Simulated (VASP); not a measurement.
# As (Pm-3m) in VASP: single point with r2SCAN

Aim: the single point of As with r2SCAN.

All numbers are computed with VASP 6.6.1; they aren't measurements. Logs are shortened: lines on timing, memory, paths and dates and some standing lists are left out, and cuts for length are marked.

## Step 1: The cell of the first run

The structure is cubic, space group Pm-3m (No. 221). The conventional cell has a = 2.704 Å, b = 2.704 Å, c = 2.704 Å, α = 90.00°, β = 90.00°, γ = 90.00°. Within 3.6 Å of As (site symmetry m-3m) lie 6 As at 2.70 Å.

This isn't the form of As at room conditions, which is rhombohedral.

## Step 2: Single point, r2SCAN

The input, POSCAR:

```
As
1.0
    2.7036800000      0.0000000000      0.0000000000
    0.0000000000      2.7036800000      0.0000000000
    0.0000000000      0.0000000000      2.7036800000
As
1
Direct
    0.5000000000      0.5000000000      0.5000000000
```

The input, INCAR.step1:

```
SYSTEM = As
  ALGO = Normal
  EDIFF = 1E-5
  ENCUT = 550
  GGA = PE
  GGA_COMPAT = .False.
  ISMEAR = -1
  LASPH = .True.
  LCHARG = .False.
  LREAL = .False.
  LWAVE = .True.
  NBANDS = 8
  NELM = 120
  PREC = Accurate
  SIGMA = 0.02
```

The input, INCAR.step2:

```
SYSTEM = As
  ALGO = Normal
  EDIFF = 1E-6
  ENCUT = 550
  GGA_COMPAT = .False.
  ISIF = 2
  ISMEAR = -1
  ISTART = 1
  LASPH = .True.
  LCHARG = .True.
  LELF = .True.
  LMIXTAU = .True.
  LREAL = .False.
  LVHAR = .True.
  LWAVE = .False.
  METAGGA = R2SCAN
  NBANDS = 8
  NELM = 120
  PREC = Accurate
  SIGMA = 0.02
```

The input, KPOINTS:

```
k-points
0
Gamma
  8 8 8
  0 0 0
```

Potentials or basis: VASP PAW PBE potentials, release 64 (As).

Run with:

```sh
$ cat potpaw_PBE.64/As/POTCAR > POTCAR
$ cp INCAR.step1 INCAR
$ mpirun -np 1 vasp_std > vasp.out
$ cp INCAR.step2 INCAR
$ mpirun -np 1 vasp_std > vasp.out
```

OUTCAR:

```text
SYSTEM = As
   EDIFF = 1E-6
   ENCUT = 550
   ISIF = 2
   ISMEAR = -1
   ISTART = 1
   LASPH = .True.
   LREAL = .False.
   METAGGA = R2SCAN
   NELM = 120
   PREC = Accurate

 ion  position               nearest neighbor table
   1  0.500  0.500  0.500-

  LATTYP: Found a simple cubic cell.
 ALAT       =     2.7036800000

  Lattice vectors:

 A1 = (   2.7036800000,   0.0000000000,   0.0000000000)
 A2 = (   0.0000000000,   2.7036800000,   0.0000000000)
 A3 = (   0.0000000000,   0.0000000000,   2.7036800000)

Analysis of symmetry for initial positions (statically):
=====================================================================
 Subroutine PRICEL returns:
 Original cell was already a primitive cell.

 Routine SETGRP: Setting up the symmetry group for a
 simple cubic supercell.

 Subroutine GETGRP returns: Found 48 space group operations
 (whereof 48 operations were pure point group operations)
 out of a pool of 48 trial point group operations.

The static configuration has the point symmetry O_h .

Analysis of symmetry for dynamics (positions and initial velocities):
=====================================================================
 Subroutine PRICEL returns:
 Original cell was already a primitive cell.

 Routine SETGRP: Setting up the symmetry group for a
 simple cubic supercell.

 Subroutine GETGRP returns: Found 48 space group operations
 (whereof 48 operations were pure point group operations)
 out of a pool of 48 trial point group operations.

The dynamic configuration has the point symmetry O_h .

 Subroutine INISYM returns: Found 48 space group operations
 (whereof 48 operations are pure point group operations),
 and found     1 'primitive' translations

----------------------------------------------------------------------------------------

                                     Primitive cell

  volume of cell :      19.7636

  direct lattice vectors                    reciprocal lattice vectors
     2.703680000  0.000000000  0.000000000     0.369866256  0.000000000  0.000000000
     0.000000000  2.703680000  0.000000000     0.000000000  0.369866256  0.000000000
     0.000000000  0.000000000  2.703680000     0.000000000  0.000000000  0.369866256

  length of vectors
     2.703680000  2.703680000  2.703680000     0.369866256  0.369866256  0.369866256

  position of ions in fractional coordinates (direct lattice)
     0.500000000  0.500000000  0.500000000

  ion indices of the primitive-cell ions
   primitive index   ion index
                 1           1

----------------------------------------------------------------------------------------

 KPOINTS: k-points

Automatic generation of k-mesh.
 Grid dimensions read from file:
 generate k-points for:    8    8    8

 Generating k-lattice:

  Cartesian coordinates                     Fractional coordinates (reciprocal lattice)
     0.046233282  0.000000000  0.000000000     0.125000000  0.000000000  0.000000000
     0.000000000  0.046233282  0.000000000     0.000000000  0.125000000  0.000000000
     0.000000000  0.000000000  0.046233282     0.000000000  0.000000000  0.125000000

  Length of vectors
     0.046233282  0.046233282  0.046233282

  Shift w.r.t. Gamma in fractional coordinates (k-lattice)
     0.000000000  0.000000000  0.000000000

 Subroutine IBZKPT returns following result:
 ===========================================

 Found     35 irreducible k-points:

 Following reciprocal coordinates:
            Coordinates               Weight
  0.000000  0.000000  0.000000      1.000000
  0.125000  0.000000  0.000000      6.000000
  0.250000  0.000000  0.000000      6.000000
  0.375000  0.000000  0.000000      6.000000
  0.500000  0.000000  0.000000      3.000000
  0.125000  0.125000  0.000000     12.000000
[... 16 lines left out ...]
  0.375000  0.375000  0.125000     24.000000
  0.500000  0.375000  0.125000     24.000000
 [... further k-points ...]
   k-points           NKPTS =     35   k-points in BZ     NKDIM =     35   number of bands    NBANDS=      8
   number of dos      NEDOS =    301   number of ions     NIONS =      1
   total plane-waves  NPLWV =  13824
   dimension x,y,z NGX =    24 NGY =   24 NGZ =   24
   dimension x,y,z NGXF=    48 NGYF=   48 NGZF=   48
   ions per type =               1
   NGX,Y,Z   is equivalent  to a cutoff of  14.76, 14.76, 14.76 a.u.
   NGXF,Y,Z  is equivalent  to a cutoff of  29.51, 29.51, 29.51 a.u.
 SYSTEM =  As
   PREC   = accura    normal or accurate (medium, high low for compatibility)
   ISTART =      1    job   : 0-new  1-cont  2-samecut
   ICHARG =      0    charge: 1-file 2-atom 10-const
   ISPIN  =      1    spin polarized calculation?
   LNONCOLLINEAR =      F non collinear calculations
   LSORBIT =      F    spin-orbit coupling
   LASPH  =      T    aspherical Exc in radial PAW
   ENCUT  =  550.0 eV  40.42 Ry    6.36 a.u.   5.17  5.17  5.17*2*pi/ulx,y,z
   NELM   =    120;   NELMIN=  2; NELMDL=  0     # of ELM steps
   EDIFF  = 0.1E-05   stopping-criterion for ELM
   LREAL  =      F    real-space projection
   EDIFFG = 0.1E-04   stopping-criterion for IOM
   NSW    =      0    number of steps for IOM
   IBRION =     -1    ionic relax: 0-MD 1-quasi-New 2-CG
   NFREE  =      0    steps in history (QN), initial steepest desc. (CG)
   ISIF   =      2    stress and relaxation
   ISYM   =      2    0-nonsym 1-usesym 2-fastsym
   POTIM  = 0.5000    time-step for ionic-motion
   TEBEG  =    0.0;   TEEND  =   0.0 temperature during run
   PSTRESS=    0.0 pullay stress
   NELECT =       5.0000    total number of electrons
   NUPDOWN=      -1.0000    fix difference up-down
   EMIN   =  10.00;   EMAX   =-10.00  energy-range for DOS
   EFERMI =   0.00;   METHOD = LEGACY
   ISMEAR =    -1;   SIGMA  =   0.02  broadening in eV -4-tet -1-fermi 0-gaus
   EFERMI_NEDOS =   21; number of points for ismear=-14 and -15
   IALGO  =     38    algorithm
   IMIX   =      4    mixing-type and parameters
     AMIX     =   0.40;   BMIX     =  1.00
     AMIX_MAG =   1.60;   BMIX_MAG =  1.00
  volume/ion in A,a.u.               =      19.76       133.37
  Fermi-wavevector in a.u.,A,eV,Ry     =   1.035403  1.956629 14.586262  1.072060
  Thomas-Fermi vector in A             =   2.169745
   LORBIT       =      0    0 simple, 1 ext, 2 COOP (PROOUT), +10 PAW based schemes
   METAGGA = R2SCAN    functional components
   LHFCALC =     F    Hartree Fock is set to
   AEXX    =    0.0000 exact exchange contribution
   IVDW    =     0    specifies the selected vdW correction
   LEPSILON=     F    determine dielectric tensor
   LRPA    =     F    only Hartree local field effects (RPA)
 non-spin polarized calculation
  energy-cutoff  :      550.00
  volume of cell :       19.76
 maximum number of plane-waves:       592
 NGX is ok and might be reduce to    24

 number of electron       5.0000001 magnetization

 Free energy of the ion-electron system (eV)
  ---------------------------------------------------
  ext. energy  EPLUGINS =         0.00000000
  ---------------------------------------------------
  free energy    TOTEN  =       -14.51925762 eV

  energy without entropy =      -14.51666239  energy(sigma->0) =      -14.51796001

 E-fermi :   5.7506     XC(G=0): -10.9267

 val. band max:        5.7472447306   @ k =   0.3750   0.2500   0.1250
 cond. band min:       5.9921461939   @ k =   0.3750   0.2500   0.2500
 fundamental gap:      0.2449014633
 Fermi energy:         5.7506128203

 k-point     1 :       0.0000    0.0000    0.0000
  band No.  band energies     occupation
      1      -9.8996      2.00000
      2      10.1396      0.00000
      3      10.1396      0.00000
      4      10.1396      0.00000
      5      14.6948      0.00000
      6      14.6948      0.00000
      7      17.4040      0.00000
      8      31.7920      0.00000

 k-point     2 :       0.1250    0.0000    0.0000
  band No.  band energies     occupation
      1      -9.5984      2.00000
      2       7.2123      0.00000
      3      10.4044      0.00000
      4      10.4044      0.00000
      5      14.9588      0.00000
      6      16.4551      0.00000
      7      19.3551      0.00000
      8      28.6520      0.00000

 k-point     3 :       0.2500    0.0000    0.0000
  band No.  band energies     occupation
      1      -8.7241      2.00000
      2       3.2753      2.00000
      3      11.1348      0.00000
      4      11.1348      0.00000
      5      15.7122      0.00000
      6      17.6543      0.00000
      7      23.8973      0.00000
      8      25.0345      0.00000

 k-point     4 :       0.3750    0.0000    0.0000
  band No.  band energies     occupation
      1      -7.4443      2.00000
      2       0.0459      2.00000
      3      12.0688      0.00000
      4      12.0688      0.00000
      5      16.7602      0.00000
      6      19.1813      0.00000
      7      22.3245      0.00000
      8      22.3245      0.00000

 k-point     5 :       0.5000    0.0000    0.0000
  band No.  band energies     occupation
      1      -6.5982      2.00000
      2      -1.4615      2.00000
      3      12.5611      0.00000
      4      12.5611      0.00000
      5      17.3853      0.00000
      6      20.8990      0.00000
      7      21.2365      0.00000
      8      21.2365      0.00000
[... 177 lines left out ...]
 k-point    22 :       0.5000    0.2500    0.1250
  band No.  band energies     occupation
      1      -5.0923      2.00000
      2      -0.1185      2.00000
      3       6.3520      0.00000
      4      11.1130      0.00000
      5      13.1449      0.00000
      6      18.1190      0.00000
      7      22.8871      0.00000
      8      24.3844      0.00000

 k-point    23 :       0.3750    0.3750    0.1250
  band No.  band energies     occupation
      1      -4.6412      2.00000
      2       2.2148      2.00000
      3       2.7792      2.00000
      4      11.2565      0.00000
      5      11.7192      0.00000
      6      20.1276      0.00000
      7      20.6834      0.00000
      8      24.2046      0.00000

 k-point    24 :       0.5000    0.3750    0.1250
  band No.  band energies     occupation
      1      -3.7421      2.00000
      2       0.9298      2.00000
      3       3.1244      2.00000
      4      10.2095      0.00000
      5      12.0920      0.00000
      6      19.2902      0.00000
      7      21.1328      0.00000
      8      24.9665      0.00000

 [... further k-points ...]

------------------------ aborting loop because EDIFF is reached ----------------------------------------

  FORCE on cell =-STRESS in cart. coord.  units (eV):
  Direction    XX          YY          ZZ          XY          YZ          ZX
  --------------------------------------------------------------------------------------
  -------------------------------------------------------------------------------------
  Total        0.1831806      0.1831806      0.1831806     -0.0000000     -0.0000000      0.0000000
  in kB       14.8499245     14.8499245     14.8499245     -0.0000000     -0.0000000      0.0000000
  external PRESSURE =      14.8499245 kB  Pullay stress =       0.0000000 kB

 VOLUME and BASIS-vectors are now :
 -----------------------------------------------------------------------------
  energy-cutoff  :      550.00
  volume of cell :       19.76
      direct lattice vectors                 reciprocal lattice vectors
     2.703680000  0.000000000  0.000000000     0.369866256  0.000000000  0.000000000
     0.000000000  2.703680000  0.000000000     0.000000000  0.369866256  0.000000000
     0.000000000  0.000000000  2.703680000     0.000000000  0.000000000  0.369866256

 POSITION                                       TOTAL-FORCE (eV/Angst)
 -----------------------------------------------------------------------------------
      1.35184      1.35184      1.35184         0.000000      0.000000      0.000000
 -----------------------------------------------------------------------------------
    total drift:                                0.000000     -0.000000     -0.000000

  FREE ENERGIE OF THE ION-ELECTRON SYSTEM (eV)
  ---------------------------------------------------
  free  energy   TOTEN  =       -14.5192576224 eV

  energy  without entropy=      -14.5166623921  energy(sigma->0) =      -14.51796001
```

It took 12 s on 1 thread of Intel Xeon 8481C, shared host; peak memory 0.14 GiB.

What came out:

```yaml
Free_energy: -14.5193 eV
Pressure: 1.5 GPa
Band_gap_on_the_k_mesh: zero (an odd number of electrons rules out a gap without spin polarisation)
```

Caveat: the PAW data sets were made with another functional, which shifts forces and pressure a little; an odd number of electrons without spin polarisation forces a metal; a magnetic or distorted state may lie lower.

The gap in the log of VASP goes by the Fermi energy; the results here count the filled bands.